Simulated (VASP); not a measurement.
# Cd4SeS3 (P-4m2) in VASP: single point with r2SCAN

Aim: the single point of Cd4SeS3 with r2SCAN.

All numbers are computed with VASP 6.6.1; they aren't measurements. Logs are shortened: lines on timing, memory, paths and dates and some standing lists are left out, and cuts for length are marked.

## (1) The cell of the first run

It takes space group P-4m2 (No. 115, tetragonal). The conventional cell has a = 4.240 Å, b = 4.240 Å, c = 11.977 Å, α = 90.00°, β = 90.00°, γ = 90.00°. Cd (site symmetry 2mm) has 2 S at 2.58 Å and 2 Se at 2.66 Å within 3.4 Å. Cd (site symmetry 2mm) has 4 S at 2.57 Å within 3.4 Å. Se (site symmetry -4m2) has 4 Cd at 2.66 Å within 3.5 Å. Within 3.4 Å of S (site symmetry 2mm) lie 4 Cd at 2.57 to 2.58 Å. S (site symmetry -4m2) has 4 Cd at 2.57 Å within 3.4 Å.

## (2) Single point, r2SCAN

Input file POSCAR:

```
Cd4SeS3
1.0
    4.2397282526      0.0000000000      0.0000000000
    0.0000000000      4.2397282526      0.0000000000
    0.0000000000      0.0000000000     11.9773575071
Cd Se S
4 1 3
Direct
    0.5000000000      0.0000000000      0.8656082973
    0.5000000000      0.0000000000      0.3783461542
    0.0000000000      0.5000000000      0.6216538458
    0.0000000000      0.5000000000      0.1343917027
    0.0000000000      0.0000000000      0.0000000000
    0.5000000000      0.5000000000      0.7435156668
    0.5000000000      0.5000000000      0.2564843332
    0.0000000000      0.0000000000      0.5000000000
```

Input file INCAR.step1:

```
ALGO = Normal
EDIFF = 1E-5
ENCUT = 550
GGA = PE
GGA_COMPAT = F
ISMEAR = 0
LASPH = T
LCHARG = F
LREAL = F
LWAVE = T
NBANDS = 46
NELM = 120
PREC = Accurate
SIGMA = 0.02
```

Input file INCAR.step2:

```
ALGO = Normal
EDIFF = 1E-6
ENCUT = 550
GGA_COMPAT = F
ISIF = 2
ISMEAR = 0
ISTART = 1
LASPH = T
LCHARG = F
LMIXTAU = T
LREAL = F
LWAVE = F
METAGGA = R2SCAN
NBANDS = 46
NELM = 120
PREC = Accurate
SIGMA = 0.02
```

Input file KPOINTS:

```
k-points
0
Gamma
  6 6 4
```

Potentials or basis: VASP PAW PBE potentials, release 64 (Cd, Se, S).

Launch:

```console
> cat potpaw_PBE.64/Cd/POTCAR potpaw_PBE.64/Se/POTCAR potpaw_PBE.64/S/POTCAR > POTCAR
> cp INCAR.step1 INCAR
> mpirun -np 1 vasp_std > vasp.out
> cp INCAR.step2 INCAR
> mpirun -np 1 vasp_std > vasp.out
```

OUTCAR:

```text
EDIFF = 1E-6
   ENCUT = 550
   ISIF = 2
   ISMEAR = 0
   ISTART = 1
   LASPH = T
   LREAL = F
   METAGGA = R2SCAN
   NELM = 120
   PREC = Accurate

 ion  position               nearest neighbor table
   1  0.500  0.000  0.866-   6 2.58   6 2.58   5 2.66   5 2.66
   2  0.500  0.000  0.378-   8 2.57   8 2.57   7 2.57   7 2.57
   3  0.000  0.500  0.622-   8 2.57   8 2.57   6 2.57   6 2.57
   4  0.000  0.500  0.134-   7 2.58   7 2.58   5 2.66   5 2.66
   5  0.000  0.000  0.000-   1 2.66   4 2.66   4 2.66   1 2.66
   6  0.500  0.500  0.744-   3 2.57   3 2.57   1 2.58   1 2.58
   7  0.500  0.500  0.256-   2 2.57   2 2.57   4 2.58   4 2.58
   8  0.000  0.000  0.500-   2 2.57   3 2.57   3 2.57   2 2.57

  LATTYP: Found a simple tetragonal cell.
 ALAT       =     4.2397282526
 C/A-ratio  =     2.8250295287

  Lattice vectors:

 A1 = (   4.2397282526,   0.0000000000,   0.0000000000)
 A2 = (   0.0000000000,   4.2397282526,   0.0000000000)
 A3 = (   0.0000000000,   0.0000000000,  11.9773575071)

Analysis of symmetry for initial positions (statically):
=====================================================================
 Subroutine PRICEL returns:
 Original cell was already a primitive cell.

 Routine SETGRP: Setting up the symmetry group for a
 simple tetragonal supercell.

 Subroutine GETGRP returns: Found  8 space group operations
 (whereof  8 operations were pure point group operations)
 out of a pool of 16 trial point group operations.

The static configuration has the point symmetry D_2d.

Analysis of symmetry for dynamics (positions and initial velocities):
=====================================================================
 Subroutine PRICEL returns:
 Original cell was already a primitive cell.

 Routine SETGRP: Setting up the symmetry group for a
 simple tetragonal supercell.

 Subroutine GETGRP returns: Found  8 space group operations
 (whereof  8 operations were pure point group operations)
 out of a pool of 16 trial point group operations.

The dynamic configuration has the point symmetry D_2d.

 Subroutine INISYM returns: Found  8 space group operations
 (whereof  8 operations are pure point group operations),
 and found     1 'primitive' translations

----------------------------------------------------------------------------------------

                                     Primitive cell

  volume of cell :     215.2965

  direct lattice vectors                    reciprocal lattice vectors
     4.239728253  0.000000000  0.000000000     0.235864173  0.000000000  0.000000000
     0.000000000  4.239728253  0.000000000     0.000000000  0.235864173  0.000000000
     0.000000000  0.000000000 11.977357507     0.000000000  0.000000000  0.083490870

  length of vectors
     4.239728253  4.239728253 11.977357507     0.235864173  0.235864173  0.083490870

  position of ions in fractional coordinates (direct lattice)
     0.500000000  0.000000000  0.865608297
     0.500000000  0.000000000  0.378346154
     0.000000000  0.500000000  0.621653846
     0.000000000  0.500000000  0.134391703
     0.000000000  0.000000000  0.000000000
     0.500000000  0.500000000  0.743515667
     0.500000000  0.500000000  0.256484333
     0.000000000  0.000000000  0.500000000

  ion indices of the primitive-cell ions
   primitive index   ion index
                 1           1
                 2           2
                 3           3
                 4           4
                 5           5
                 6           6
                 7           7
                 8           8

----------------------------------------------------------------------------------------

 KPOINTS: k-points

Automatic generation of k-mesh.
 Grid dimensions read from file:
 generate k-points for:    6    6    4

 Generating k-lattice:

  Cartesian coordinates                     Fractional coordinates (reciprocal lattice)
     0.039310696  0.000000000  0.000000000     0.166666667  0.000000000  0.000000000
     0.000000000  0.039310696  0.000000000     0.000000000  0.166666667  0.000000000
     0.000000000  0.000000000  0.020872718     0.000000000  0.000000000  0.250000000

  Length of vectors
     0.039310696  0.039310696  0.020872718

  Shift w.r.t. Gamma in fractional coordinates (k-lattice)
     0.000000000  0.000000000  0.000000000

 Subroutine IBZKPT returns following result:
 ===========================================

 Found     30 irreducible k-points:

 Following reciprocal coordinates:
            Coordinates               Weight
  0.000000  0.000000  0.000000      1.000000
  0.166667  0.000000  0.000000      4.000000
  0.333333  0.000000  0.000000      4.000000
  0.500000  0.000000  0.000000      2.000000
  0.166667  0.166667  0.000000      4.000000
  0.333333  0.166667  0.000000      8.000000
[... 16 lines left out ...]
  0.333333  0.000000  0.500000      4.000000
  0.500000  0.000000  0.500000      2.000000
 [... further k-points ...]
   k-points           NKPTS =     30   k-points in BZ     NKDIM =     30   number of bands    NBANDS=     46
   number of dos      NEDOS =    301   number of ions     NIONS =      8
   total plane-waves  NPLWV =  98304
   dimension x,y,z NGX =    32 NGY =   32 NGZ =   96
   dimension x,y,z NGXF=    64 NGYF=   64 NGZF=  192
   ions per type =               4   1   3
   NGX,Y,Z   is equivalent  to a cutoff of  12.55, 12.55, 13.32 a.u.
   NGXF,Y,Z  is equivalent  to a cutoff of  25.10, 25.10, 26.65 a.u.
 SYSTEM =  unknown system
   PREC   = accura    normal or accurate (medium, high low for compatibility)
   ISTART =      1    job   : 0-new  1-cont  2-samecut
   ICHARG =      0    charge: 1-file 2-atom 10-const
   ISPIN  =      1    spin polarized calculation?
   LNONCOLLINEAR =      F non collinear calculations
   LSORBIT =      F    spin-orbit coupling
   LASPH  =      T    aspherical Exc in radial PAW
   ENCUT  =  550.0 eV  40.42 Ry    6.36 a.u.   8.11  8.11 22.90*2*pi/ulx,y,z
   NELM   =    120;   NELMIN=  2; NELMDL=  0     # of ELM steps
   EDIFF  = 0.1E-05   stopping-criterion for ELM
   LREAL  =      F    real-space projection
   EDIFFG = 0.1E-04   stopping-criterion for IOM
   NSW    =      0    number of steps for IOM
   IBRION =     -1    ionic relax: 0-MD 1-quasi-New 2-CG
   NFREE  =      0    steps in history (QN), initial steepest desc. (CG)
   ISIF   =      2    stress and relaxation
   ISYM   =      2    0-nonsym 1-usesym 2-fastsym
   POTIM  = 0.5000    time-step for ionic-motion
   TEBEG  =    0.0;   TEEND  =   0.0 temperature during run
   PSTRESS=    0.0 pullay stress
   NELECT =      72.0000    total number of electrons
   NUPDOWN=      -1.0000    fix difference up-down
   EMIN   =  10.00;   EMAX   =-10.00  energy-range for DOS
   EFERMI =   0.00;   METHOD = LEGACY
   ISMEAR =     0;   SIGMA  =   0.02  broadening in eV -4-tet -1-fermi 0-gaus
   EFERMI_NEDOS =   21; number of points for ismear=-14 and -15
   IALGO  =     38    algorithm
   IMIX   =      4    mixing-type and parameters
     AMIX     =   0.40;   BMIX     =  1.00
     AMIX_MAG =   1.60;   BMIX_MAG =  1.00
  volume/ion in A,a.u.               =      26.91       181.61
  Fermi-wavevector in a.u.,A,eV,Ry     =   1.136336  2.147363 17.568642  1.291259
  Thomas-Fermi vector in A             =   2.273041
   LORBIT       =      0    0 simple, 1 ext, 2 COOP (PROOUT), +10 PAW based schemes
   METAGGA = R2SCAN    functional components
   LHFCALC =     F    Hartree Fock is set to
   AEXX    =    0.0000 exact exchange contribution
   IVDW    =     0    specifies the selected vdW correction
   LEPSILON=     F    determine dielectric tensor
   LRPA    =     F    only Hartree local field effects (RPA)
 non-spin polarized calculation
 Gauss-broadening in eV      SIGMA  =   0.02
  energy-cutoff  :      550.00
  volume of cell :      215.30
 maximum number of plane-waves:      6368
   NGX = 17   NGY = 17   NGZ = 45

 number of electron      72.0000028 magnetization

 Free energy of the ion-electron system (eV)
  ---------------------------------------------------
  ext. energy  EPLUGINS =         0.00000000
  ---------------------------------------------------
  free energy    TOTEN  =      -124.92647505 eV

  energy without entropy =     -124.92647505  energy(sigma->0) =     -124.92647505

 E-fermi :   0.7028     XC(G=0):  -9.4153

 val. band max:        0.5889597659   @ k =   0.0000   0.0000   0.0000
 cond. band min:       1.8722860734   @ k =   0.0000   0.0000   0.0000
 fundamental gap:      1.2833263075
 Fermi energy:         0.7027704277

 k-point     1 :       0.0000    0.0000    0.0000
  band No.  band energies     occupation
      1     -12.0804      2.00000
      2     -11.8382      2.00000
      3     -11.8258      2.00000
      4     -11.5912      2.00000
      5      -7.3284      2.00000
      6      -7.3284      2.00000
[... 38 lines left out ...]
     45       7.4668      0.00000
     46       7.4722      0.00000

 k-point     2 :       0.1667    0.0000    0.0000
  band No.  band energies     occupation
      1     -12.0167      2.00000
      2     -11.8075      2.00000
      3     -11.7935      2.00000
      4     -11.5932      2.00000
      5      -7.3103      2.00000
      6      -7.2909      2.00000
[... 38 lines left out ...]
     45       7.6389      0.00000
     46       7.7650      0.00000

 k-point     3 :       0.3333    0.0000    0.0000
  band No.  band energies     occupation
      1     -11.8652      2.00000
      2     -11.7458      2.00000
      3     -11.7289      2.00000
      4     -11.6186      2.00000
      5      -7.2638      2.00000
      6      -7.2317      2.00000
[... 1018 lines left out ...]
     45       7.8884      0.00000
     46       7.8992      0.00000

 k-point    24 :       0.5000    0.0000    0.5000
  band No.  band energies     occupation
      1     -11.7237      2.00000
      2     -11.7171      2.00000
      3     -11.7159      2.00000
      4     -11.6741      2.00000
      5      -7.2224      2.00000
      6      -7.2213      2.00000
[... 38 lines left out ...]
     45       7.9370      0.00000
     46       8.0733      0.00000

 [... further k-points ...]

------------------------ aborting loop because EDIFF is reached ----------------------------------------

  FORCE on cell =-STRESS in cart. coord.  units (eV):
  Direction    XX          YY          ZZ          XY          YZ          ZX
  --------------------------------------------------------------------------------------
  -------------------------------------------------------------------------------------
  Total       -1.6153272     -1.6153272     -1.6354542      0.0000000      0.0000000      0.0000000
  in kB      -12.0208187    -12.0208187    -12.1705981      0.0000000      0.0000000      0.0000000
  external PRESSURE =     -12.0707451 kB  Pullay stress =       0.0000000 kB

 VOLUME and BASIS-vectors are now :
 -----------------------------------------------------------------------------
  energy-cutoff  :      550.00
  volume of cell :      215.30
      direct lattice vectors                 reciprocal lattice vectors
     4.239728253  0.000000000  0.000000000     0.235864173  0.000000000  0.000000000
     0.000000000  4.239728253  0.000000000     0.000000000  0.235864173  0.000000000
     0.000000000  0.000000000 11.977357507     0.000000000  0.000000000  0.083490870

 POSITION                                       TOTAL-FORCE (eV/Angst)
 -----------------------------------------------------------------------------------
      2.11986      0.00000     10.36770        -0.000000      0.000000      0.016241
      2.11986      0.00000      4.53159         0.000000      0.000000      0.000327
      0.00000      2.11986      7.44577        -0.000000      0.000000     -0.000327
      0.00000      2.11986      1.60966         0.000000      0.000000     -0.016241
      0.00000      0.00000      0.00000        -0.000000      0.000000      0.000000
      2.11986      2.11986      8.90535        -0.000000     -0.000000     -0.003296
      2.11986      2.11986      3.07200        -0.000000     -0.000000      0.003296
      0.00000      0.00000      5.98868        -0.000000      0.000000      0.000000
 -----------------------------------------------------------------------------------
    total drift:                                0.000000      0.000000     -0.000000

  FREE ENERGIE OF THE ION-ELECTRON SYSTEM (eV)
  ---------------------------------------------------
  free  energy   TOTEN  =      -124.9264750510 eV

  energy  without entropy=     -124.9264750510  energy(sigma->0) =     -124.92647505
```

Run time: 16 min. Hardware: 1 thread of Intel Xeon 8259CL, shared host; peak memory 0.52 GiB.

What came out:

```
Free energy            : -124.9265 eV
Pressure               : -1.2 GPa
Largest force          : 0.016 eV/Å
Band gap on the k mesh : 1.28 eV
```

Forces on the atoms (eV/Å):
```
Cd   0.000  0.000  0.016
Cd   0.000  0.000  0.000
Cd   0.000  0.000  0.000
Cd   0.000  0.000 -0.016
Se   0.000  0.000  0.000
S    0.000  0.000 -0.003
S    0.000  0.000  0.003
S    0.000  0.000  0.000
```

Levels at points of the mesh, in eV from the valence-band top:
| k point | band 34 | band 35 | band 36 | band 37 | band 38 | band 39 |
| --- | --- | --- | --- | --- | --- | --- |
| (0.00, 0.00, 0.00) | -0.06 | 0.00 | 0.00 | 1.28 | 3.71 | 3.74 |
| (0.50, 0.00, 0.00) | -0.77 | -0.73 | -0.33 | 3.12 | 3.23 | 4.39 |
| (0.50, 0.50, 0.00) | -1.78 | -1.78 | -1.66 | 3.65 | 3.87 | 4.48 |
| (0.00, 0.00, 0.50) | -0.48 | -0.17 | -0.17 | 2.37 | 2.42 | 3.93 |
| (0.50, 0.00, 0.50) | -0.90 | -0.89 | -0.33 | 3.64 | 3.78 | 3.78 |
| (0.50, 0.50, 0.50) | -1.91 | -1.91 | -1.76 | 4.28 | 4.49 | 4.51 |

Caveat: the PAW data sets were made with another functional, which shifts forces and pressure a little.
